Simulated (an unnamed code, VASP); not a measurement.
## One calculation of NaHF2, two programs

```
CELL_PARAMETERS angstrom
1.64202 0.94802 4.52290
-1.64202 0.94802 4.52290
0.00000 -1.89604 4.52290
ATOMIC_POSITIONS crystal
Na 0.00000 0.00000 0.00000
H 0.50000 0.50000 0.50000
F 0.41000 0.41000 0.41000
F 0.59000 0.59000 0.59000
```

Change from the starting cell: strain -0.050 along x and y, -0.025 along z, atoms carried along.

Alike in both runs: task single point; functional r2SCAN; k mesh 12 × 12 × 12; occupations gaussian, width 0.05 eV; no spin polarisation.

|  | VASP | unnamed code |
| --- | --- | --- |
| version | VASP 6.6.1 | unnamed code |
| potentials or method | VASP PAW PBE potentials, release 64 (Na_pv, H, F) | scalar-relativistic, plane waves, PAW |
| plane-wave cutoff (eV) | 520 | 500 |
| valence electrons in the cell | 22 | 24 |

VASP gave:

| Item | Value |
| --- | --- |
| gap on the k mesh at the Fermi level (eV) | 7.84 |
| least direct gap on the mesh (eV) | 8.05 |
| pressure (GPa) | 0.6 |
| traceless stress, the component that is largest in VASP (GPa) | -11.64 |
| rms of the force components (eV/Å) | 0.994 |

**Question.** Estimate the unnamed code's values.

**Answer.** gap on the k mesh at the Fermi level (eV): 7.85; least direct gap on the mesh (eV): 8.04; pressure (GPa): 0.9; traceless stress, the component that is largest in VASP (GPa): -12.17; rms of the force components (eV/Å): 1.024.

VASP's potentials were made for PBE, not for r2SCAN. Atom by atom the forces differ by 0.031 eV/Å (rms over components). VASP's potentials hold 22 valence electrons a cell and the unnamed code's 24, so a difference there can come from the potentials and not from the codes.

How long it took:

- unnamed code: 15 s of wall time on 1 thread of an Arm Neoverse V1, started by `dft run input.yaml --threads 1 --pin off --max-ram 2560MiB --backend cpu --events-out ev --progress --plain --runs-dir out`.

Each run was timed once on a host shared with other jobs, which can slow it. A run may also have computed things that aren't shown. The unnamed code was a development build.
